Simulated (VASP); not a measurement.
# Re (Im-3m) in VASP: a series of runs

Runs on Re. Level: PBEsol. Tasks: single point.

Everything below comes from runs of VASP 6.6.1. Logs are shortened: lines on timing, memory, paths and dates and some standing lists are left out, and cuts for length are marked.

### Step 1. The cell of the first run

The structure is cubic, space group Im-3m (No. 229). The conventional cell has a = 3.087 Å, b = 3.087 Å, c = 3.087 Å, α = 90.00°, β = 90.00°, γ = 90.00°. Within 3.5 Å of Re (site symmetry m-3m) lie 14 Re at 2.67 to 3.09 Å.

### Step 2. Single point, PBEsol

INCAR reads:

```
SYSTEM = Re
ALGO = Normal ; EDIFF = 1E-7
ENCUT = 520 ; GGA = PS
ISIF = 2 ; ISMEAR = 0
LASPH = .True. ; LCHARG = .False.
LREAL = .False. ; LWAVE = .False.
NBANDS = 10 ; NELM = 60
PREC = Accurate ; SIGMA = 0.1
```

KPOINTS reads:

```
k-points
0
Gamma
  8 8 8
  0 0 0
```

POSCAR reads:

```
Re
1.0
   -1.5436557704      1.5436557704      1.5436557704
    1.5436557704     -1.5436557704      1.5436557704
    1.5436557704      1.5436557704     -1.5436557704
Re
1
Direct
    0.0000000000      0.0000000000      0.0000000000
```

Potentials or basis: VASP PAW PBE potentials, release 64 (Re).

On the command line:

```
$ cat potpaw_PBE.64/Re/POTCAR > POTCAR
$ mpirun -np 1 vasp_std > vasp.out
```

OUTCAR:

```text
SYSTEM = Re
   EDIFF = 1E-7
   ENCUT = 520
   GGA = PS
   ISIF = 2
   ISMEAR = 0
   LASPH = .True.
   LREAL = .False.
   NELM = 60
   PREC = Accurate

 ion  position               nearest neighbor table
   1  0.000  0.000  0.000-

  LATTYP: Found a body centered cubic cell.
 ALAT       =     3.0873115408

  Lattice vectors:

 A1 = (  -1.5436557704,   1.5436557704,   1.5436557704)
 A2 = (   1.5436557704,  -1.5436557704,   1.5436557704)
 A3 = (   1.5436557704,   1.5436557704,  -1.5436557704)

Analysis of symmetry for initial positions (statically):
=====================================================================
 Subroutine PRICEL returns:
 Original cell was already a primitive cell.

 Routine SETGRP: Setting up the symmetry group for a
 body centered cubic supercell.

 Subroutine GETGRP returns: Found 48 space group operations
 (whereof 48 operations were pure point group operations)
 out of a pool of 48 trial point group operations.

The static configuration has the point symmetry O_h .

Analysis of symmetry for dynamics (positions and initial velocities):
=====================================================================
 Subroutine PRICEL returns:
 Original cell was already a primitive cell.

 Routine SETGRP: Setting up the symmetry group for a
 body centered cubic supercell.

 Subroutine GETGRP returns: Found 48 space group operations
 (whereof 48 operations were pure point group operations)
 out of a pool of 48 trial point group operations.

The dynamic configuration has the point symmetry O_h .

 Subroutine INISYM returns: Found 48 space group operations
 (whereof 48 operations are pure point group operations),
 and found     1 'primitive' translations

----------------------------------------------------------------------------------------

                                     Primitive cell

  volume of cell :      14.7133

  direct lattice vectors                    reciprocal lattice vectors
    -1.543655770  1.543655770  1.543655770     0.000000000  0.323906411  0.323906411
     1.543655770 -1.543655770  1.543655770     0.323906411  0.000000000  0.323906411
     1.543655770  1.543655770 -1.543655770     0.323906411  0.323906411  0.000000000

  length of vectors
     2.673690224  2.673690224  2.673690224     0.458072839  0.458072839  0.458072839

  position of ions in fractional coordinates (direct lattice)
     0.000000000  0.000000000  0.000000000

  ion indices of the primitive-cell ions
   primitive index   ion index
                 1           1

----------------------------------------------------------------------------------------

 KPOINTS: k-points

Automatic generation of k-mesh.
 Grid dimensions read from file:
 generate k-points for:    8    8    8

 Generating k-lattice:

  Cartesian coordinates                     Fractional coordinates (reciprocal lattice)
     0.000000000  0.040488301  0.040488301     0.125000000  0.000000000  0.000000000
     0.040488301  0.000000000  0.040488301     0.000000000  0.125000000  0.000000000
     0.040488301  0.040488301  0.000000000     0.000000000  0.000000000  0.125000000

  Length of vectors
     0.057259105  0.057259105  0.057259105

  Shift w.r.t. Gamma in fractional coordinates (k-lattice)
     0.000000000  0.000000000  0.000000000

 Subroutine IBZKPT returns following result:
 ===========================================

 Found     29 irreducible k-points:

 Following reciprocal coordinates:
            Coordinates               Weight
  0.000000  0.000000  0.000000      1.000000
  0.125000  0.000000  0.000000     12.000000
  0.250000  0.000000  0.000000     12.000000
  0.375000  0.000000  0.000000     12.000000
  0.500000  0.000000  0.000000      6.000000
  0.125000  0.125000  0.000000     24.000000
[... 16 lines left out ...]
 -0.250000  0.250000  0.250000      6.000000
 -0.375000  0.375000  0.250000     24.000000
 [... further k-points ...]
   k-points           NKPTS =     29   k-points in BZ     NKDIM =     29   number of bands    NBANDS=     10
   number of dos      NEDOS =    301   number of ions     NIONS =      1
   total plane-waves  NPLWV =   8000
   dimension x,y,z NGX =    20 NGY =   20 NGZ =   20
   dimension x,y,z NGXF=    40 NGYF=   40 NGZF=   40
   ions per type =               1
   NGX,Y,Z   is equivalent  to a cutoff of  12.44, 12.44, 12.44 a.u.
   NGXF,Y,Z  is equivalent  to a cutoff of  24.87, 24.87, 24.87 a.u.
 SYSTEM =  Re
   PREC   = accura    normal or accurate (medium, high low for compatibility)
   ISTART =      0    job   : 0-new  1-cont  2-samecut
   ICHARG =      2    charge: 1-file 2-atom 10-const
   ISPIN  =      1    spin polarized calculation?
   LNONCOLLINEAR =      F non collinear calculations
   LSORBIT =      F    spin-orbit coupling
   LASPH  =      T    aspherical Exc in radial PAW
   ENCUT  =  520.0 eV  38.22 Ry    6.18 a.u.   4.97  4.97  4.97*2*pi/ulx,y,z
   NELM   =     60;   NELMIN=  2; NELMDL= -5     # of ELM steps
   EDIFF  = 0.1E-06   stopping-criterion for ELM
   LREAL  =      F    real-space projection
   EDIFFG = 0.1E-05   stopping-criterion for IOM
   NSW    =      0    number of steps for IOM
   IBRION =     -1    ionic relax: 0-MD 1-quasi-New 2-CG
   NFREE  =      0    steps in history (QN), initial steepest desc. (CG)
   ISIF   =      2    stress and relaxation
   ISYM   =      2    0-nonsym 1-usesym 2-fastsym
   POTIM  = 0.5000    time-step for ionic-motion
   TEBEG  =    0.0;   TEEND  =   0.0 temperature during run
   PSTRESS=    0.0 pullay stress
   NELECT =       7.0000    total number of electrons
   NUPDOWN=      -1.0000    fix difference up-down
   EMIN   =  10.00;   EMAX   =-10.00  energy-range for DOS
   EFERMI =   0.00;   METHOD = LEGACY
   ISMEAR =     0;   SIGMA  =   0.10  broadening in eV -4-tet -1-fermi 0-gaus
   EFERMI_NEDOS =   21; number of points for ismear=-14 and -15
   IALGO  =     38    algorithm
   IMIX   =      4    mixing-type and parameters
     AMIX     =   0.40;   BMIX     =  1.00
     AMIX_MAG =   1.60;   BMIX_MAG =  1.00
  volume/ion in A,a.u.               =      14.71        99.29
  Fermi-wavevector in a.u.,A,eV,Ry     =   1.278018  2.415104 22.222812  1.633331
  Thomas-Fermi vector in A             =   2.410585
   LORBIT       =      0    0 simple, 1 ext, 2 COOP (PROOUT), +10 PAW based schemes
   GGA     = PS    functional components
   LHFCALC =     F    Hartree Fock is set to
   AEXX    =    0.0000 exact exchange contribution
   IVDW    =     0    specifies the selected vdW correction
   LEPSILON=     F    determine dielectric tensor
   LRPA    =     F    only Hartree local field effects (RPA)
 non-spin polarized calculation
 Gauss-broadening in eV      SIGMA  =   0.10
  energy-cutoff  :      520.00
  volume of cell :       14.71
 maximum number of plane-waves:       420
   NGX =  9   NGY =  9   NGZ =  9

 number of electron       6.9999999 magnetization

 Free energy of the ion-electron system (eV)
  ---------------------------------------------------
  ext. energy  EPLUGINS =         0.00000000
  ---------------------------------------------------
  free energy    TOTEN  =       -13.05552513 eV

  energy without entropy =      -13.05027952  energy(sigma->0) =      -13.05290232

 E-fermi :   8.6062     XC(G=0): -13.8193

 val. band max:        8.5708155412   @ k =  -0.2500   0.2500   0.2500
 cond. band min:       8.6215772790   @ k =   0.5000   0.0000   0.0000
 fundamental gap:      0.0507617378
 Fermi energy:         8.6062499777

 k-point     1 :       0.0000    0.0000    0.0000
  band No.  band energies     occupation
      1      -2.1714      2.00000
      2       5.9387      2.00000
      3       5.9387      2.00000
      4       5.9387      2.00000
      5       9.4052      0.00000
      6       9.4052      0.00000
      7      24.2384      0.00000
      8      24.2384      0.00000
      9      24.2384      0.00000
     10      36.3953      0.00000

 k-point     2 :       0.1250    0.0000    0.0000
  band No.  band energies     occupation
      1      -1.4270      2.00000
      2       5.5328      2.00000
      3       5.8325      2.00000
      4       6.6756      2.00000
      5       8.9106      0.00002
      6       9.4346      0.00000
      7      24.7179      0.00000
      8      25.5015      0.00000
      9      25.6282      0.00000
     10      32.4864      0.00000

 k-point     3 :       0.2500    0.0000    0.0000
  band No.  band energies     occupation
      1       0.2816      2.00000
      2       4.6734      2.00000
      3       5.5088      2.00000
      4       8.7411      0.05645
      5       8.8015      0.00576
      6       9.6127      0.00000
      7      24.0591      0.00000
      8      25.1948      0.00000
      9      28.8562      0.00000
     10      31.5352      0.00000

 k-point     4 :       0.3750    0.0000    0.0000
  band No.  band energies     occupation
      1       1.1355      2.00000
      2       3.9369      2.00000
      3       6.7645      2.00000
      4       9.3302      0.00000
      5       9.9737      0.00000
      6      11.5452      0.00000
      7      21.0450      0.00000
      8      21.7101      0.00000
      9      28.3699      0.00000
     10      33.3269      0.00000
[... 222 lines left out ...]
 k-point    22 :       0.2500    0.2500    0.2500
  band No.  band energies     occupation
      1       4.4000      2.00000
      2       4.4000      2.00000
      3       4.4000      2.00000
      4      10.3460      0.00000
      5      10.3460      0.00000
      6      14.8251      0.00000
      7      20.3036      0.00000
      8      20.3036      0.00000
      9      20.3036      0.00000
     10      35.9423      0.00000

 k-point    23 :      -0.2500    0.2500    0.2500
  band No.  band energies     occupation
      1       2.3211      2.00000
      2       4.5333      2.00000
      3       6.7641      2.00000
      4       6.7641      2.00000
      5       8.5708      1.38371
      6      10.7694      0.00000
      7      23.4668      0.00000
      8      28.0195      0.00000
      9      28.0195      0.00000
     10      28.7425      0.00000

 k-point    24 :      -0.3750    0.3750    0.2500
  band No.  band energies     occupation
      1       2.8606      2.00000
      2       3.5520      2.00000
      3       6.7686      2.00000
      4       7.6177      2.00000
      5      10.9284      0.00000
      6      12.0240      0.00000
      7      21.8815      0.00000
      8      24.5640      0.00000
      9      26.0540      0.00000
     10      29.7603      0.00000

 [... further k-points ...]

------------------------ aborting loop because EDIFF is reached ----------------------------------------

  FORCE on cell =-STRESS in cart. coord.  units (eV):
  Direction    XX          YY          ZZ          XY          YZ          ZX
  --------------------------------------------------------------------------------------
  -------------------------------------------------------------------------------------
  Total       -0.0878202     -0.0878202     -0.0878202      0.0000000     -0.0000000      0.0000000
  in kB       -9.5629842     -9.5629842     -9.5629842      0.0000000     -0.0000000      0.0000000
  external PRESSURE =      -9.5629842 kB  Pullay stress =       0.0000000 kB

 VOLUME and BASIS-vectors are now :
 -----------------------------------------------------------------------------
  energy-cutoff  :      520.00
  volume of cell :       14.71
      direct lattice vectors                 reciprocal lattice vectors
    -1.543655770  1.543655770  1.543655770     0.000000000  0.323906411  0.323906411
     1.543655770 -1.543655770  1.543655770     0.323906411  0.000000000  0.323906411
     1.543655770  1.543655770 -1.543655770     0.323906411  0.323906411  0.000000000

 POSITION                                       TOTAL-FORCE (eV/Angst)
 -----------------------------------------------------------------------------------
      0.00000      0.00000      0.00000         0.000000      0.000000     -0.000000
 -----------------------------------------------------------------------------------
    total drift:                                0.000000      0.000000      0.000000

  FREE ENERGIE OF THE ION-ELECTRON SYSTEM (eV)
  ---------------------------------------------------
  free  energy   TOTEN  =       -13.0555251287 eV

  energy  without entropy=      -13.0502795198  energy(sigma->0) =      -13.05290232
```

It took 4.4 s on 1 thread of Intel Xeon Platinum 8375C at 2.90GHz (Ice Lake), shared host; peak memory 0.12 GiB.

What came out:

* Free energy: -13.0555 eV
* Pressure: -1.0 GPa

Caveat: the PAW data sets were made with another functional, which shifts forces and pressure a little; spin-orbit coupling is left out, which moves the levels of the heavy elements.

### Step 3. Single point, PBEsol

This run uses another cell than the first one, of 14.68 Å³/atom, 0.998 times its volume.

INCAR reads:

```
ALGO = Normal ; EDIFF = 1E-7
ENCUT = 520 ; GGA = PS
ISIF = 2 ; ISMEAR = 0
LASPH = T ; LCHARG = F
LREAL = F ; LWAVE = F
NBANDS = 10 ; NELM = 60
PREC = Accurate ; SIGMA = 0.1
```

KPOINTS reads:

```
k-points
0
Gamma
  18 18 18
```

POSCAR reads:

```
Re
1.0
   -1.5426176192      1.5426176192      1.5426176192
    1.5426176192     -1.5426176192      1.5426176192
    1.5426176192      1.5426176192     -1.5426176192
Re
1
Direct
    0.0000000000      0.0000000000      0.0000000000
```

Potentials or basis: VASP PAW PBE potentials, release 64 (Re).

On the command line:

```
$ cat potpaw_PBE.64/Re/POTCAR > POTCAR
$ mpirun -np 1 vasp_std > vasp.out
```

It took 20 s on 1 thread of Intel Xeon Platinum 8375C at 2.90GHz (Ice Lake), shared host; peak memory 0.15 GiB.

It converged, with:

- Free energy: -13.0343 eV
- Pressure: 0.0 GPa

Levels at points of the mesh, in eV from the Fermi level:
```
           k point  band 1  band 2  band 3  band 4  band 5  band 6  band 7  band 8
(0.00, 0.00, 0.00)  -10.88   -2.77   -2.77   -2.77    0.71    0.71   15.55   15.55
(0.50, 0.00, 0.00)   -7.62   -5.06   -0.06    0.61    1.51    4.52   10.06   11.96
(0.50, 0.50, 0.50)   -7.24   -7.24    3.56    3.56    3.56    7.96    7.96    7.96
```

Caveat: the PAW data sets were made with another functional, which shifts forces and pressure a little; spin-orbit coupling is left out, which moves the levels of the heavy elements.
